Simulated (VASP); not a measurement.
Here is a VASP 6.6.1 calculation.

File POSCAR:

```
HfC
1.0
    3.3428660000      0.0000000000      0.0000000000
   -1.6714330000      2.8950070000      0.0000000000
    0.0000000000      0.0000000000      5.2027140000
Hf C
2 2
Direct
    0.6666666667      0.3333333333      0.7500000000
    0.3333333333      0.6666666667      0.2500000000
    0.0000000000      0.0000000000      0.0000000000
    0.0000000000      0.0000000000      0.5000000000
```

File INCAR.step1:

```
SYSTEM = HfC
PREC = Accurate
ENCUT = 660
ISMEAR = 0
SIGMA = 0.1
LREAL = .FALSE.
LASPH = .TRUE.
NELM = 120
NBANDS = 22
GGA = PE
ALGO = Normal
EDIFF = 1E-5
LWAVE = .TRUE.
LCHARG = .FALSE.
GGA_COMPAT = .FALSE.
```

The input INCAR.step2:

```
SYSTEM = HfC
PREC = Accurate
ENCUT = 660
EDIFF = 1E-6
ISMEAR = 0
SIGMA = 0.1
LREAL = .FALSE.
LASPH = .TRUE.
NELM = 120
ALGO = Normal
ISIF = 2
LWAVE = .FALSE.
LCHARG = .FALSE.
METAGGA = R2SCAN
LMIXTAU = .TRUE.
NBANDS = 22
ISTART = 1
GGA_COMPAT = .FALSE.
```

File KPOINTS:

```
regular mesh
0
G
  4 4 3
  0 0 0
```

Potentials or basis: VASP PAW PBE potentials, release 64 (Hf_pv, C).

Command:

```sh
$ cat potpaw_PBE.64/Hf_pv/POTCAR potpaw_PBE.64/C/POTCAR > POTCAR
$ cp INCAR.step1 INCAR
$ mpirun -np 1 vasp_std > vasp.out
$ cp INCAR.step2 INCAR
$ mpirun -np 1 vasp_std > vasp.out
```

Q: Estimate the band gap on the k mesh.

A: Zero (bands 14 and 15 overlap by 0.83 eV).

Q: Predict the pressure.

A: -4.3 GPa.

Stress tensor (GPa, compression positive):
```
-6.19  0.00  0.00
 0.00 -6.19  0.00
 0.00  0.00 -0.40
```

Caveat: the k points lie up to 0.54 Å⁻¹ apart, too coarse for converged energies and pressures of a metal; the PAW data sets were made with another functional, which shifts forces and pressure a little; spin-orbit coupling is left out, which moves the levels of the heavy elements.

Run time: the r2SCAN single point behind this (4 atoms in its input) took 59 s of wall time on one MPI rank of Intel Xeon 8481C. The host was shared, so the time is rough.
